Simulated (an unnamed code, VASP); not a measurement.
# One calculation of WS2, two programs

POSCAR

```
WS2
1.0
    3.1803124565      0.0000000000      0.0000000000
   -1.5901562283      2.6853755948      0.0000000000
    0.0000000000      0.0000000000     30.8325707176
W S
1 2
Direct
    0.3323483633      0.6646967267      0.2918991116
    0.6671591517      0.3343183033      0.3429161681
    0.6671591517      0.3343183033      0.2408820550
```

INCAR.step1

```
  PREC = Accurate
  ENCUT = 520
  EDIFF = 1E-5
  ISMEAR = 0
  SIGMA = 0.01
  LREAL = False
  LASPH = True
  NELM = 80
  ALGO = Normal
  ISIF = 2
  LWAVE = True
  LCHARG = False
  LDIPOL = True
  IDIPOL = 3
  DIPOL = 0.5 0.5 0.292
  GGA = PE
  NBANDS = 20
```

INCAR.step2

```
  PREC = Accurate
  ENCUT = 520
  EDIFF = 1E-6
  ISMEAR = 0
  SIGMA = 0.01
  LREAL = False
  LASPH = True
  NELM = 80
  ALGO = Normal
  ISIF = 2
  LWAVE = False
  LCHARG = False
  LDIPOL = True
  IDIPOL = 3
  DIPOL = 0.5 0.5 0.292
  GGA = PE
  LHFCALC = True
  HFSCREEN = 0.2079
  PRECFOCK = Normal
  ISTART = 1
  NBANDS = 20
```

File KPOINTS:

```
regular mesh
0
Gamma
  6 6 1
```

Input for the unnamed code:

```yaml
crystal:
  lattice:
    - [3.1803124565, 0.0, 0.0]
    - [-1.5901562283, 2.6853755948, 0.0]
    - [0.0, 0.0, 30.8325707176]
  atoms:
    - { symbol: W, position: [0.3323483633, 0.6646967267, 0.2918991116] }
    - { symbol: S, position: [0.6671591517, 0.3343183033, 0.3429161681] }
    - { symbol: S, position: [0.6671591517, 0.3343183033, 0.240882055] }
  periodic: [true, true, false]
kpoints:
  mp_grid: { grid: [6, 6, 1] }
  band_path:
    path:
      - [0.0, 0.0, 0.0]
      - [0.5, 0.0, 0.0]
      - [0.3333333333, 0.3333333333, 0.0]
      - [0.338542, 0.330729, 0.0]
      - [0.341146, 0.328125, 0.0]
    npoints: 1
hamiltonian:
  xc: hse06
scf:
  occupations: { method: fixed }
  n_extra_bands: 4
output:
  forces: true
  stress: true
  eigenvalues: true
```

Change from the starting cell: uniaxial_y strain -2.5%.

Alike in both runs: task single point; functional HSE06; k mesh 6 × 6 × 1; no spin polarisation.

```csv
,VASP,unnamed code
version,VASP 6.6.1,unnamed code
potentials or method,"VASP PAW PBE potentials, release 64 (W_sv, S)","plane waves, PAW"
plane-wave cutoff (eV),520,420
occupations,"gaussian, width 0.01 eV",fixed
valence electrons in the cell,26,26
```

```csv
,VASP,unnamed code,unnamed code less VASP
gap on the k mesh at the Fermi level (eV),2.49,2.49,+0.003
rms of the force components (eV/Å),0.122,0.095,-0.0266
```

Atom by atom the forces differ by 0.027 eV/Å (rms over components). The unnamed code's warnings: stress exchange threshold loose, stress scf threshold loose.

Neither program's run includes spin-orbit coupling.

How long it took:

|  | unnamed code | VASP |
| --- | --- | --- |
| wall time | 92 s | not given |
| run on | 4 threads | 1 core |
| processor | Arm Neoverse V2 | virtual AMD Turin |
| launch command | `dft run input.yaml --threads 4 --pin off --max-ram 5529MiB --backend cpu --events-out ev --progress --plain --runs-dir out` | `mpirun -np 1 vasp_std > vasp.out` |

Each run was timed once on a shared host, so it is rough. A time includes anything else that the run computed. The unnamed code was a development build. These times show the scale of the cost.
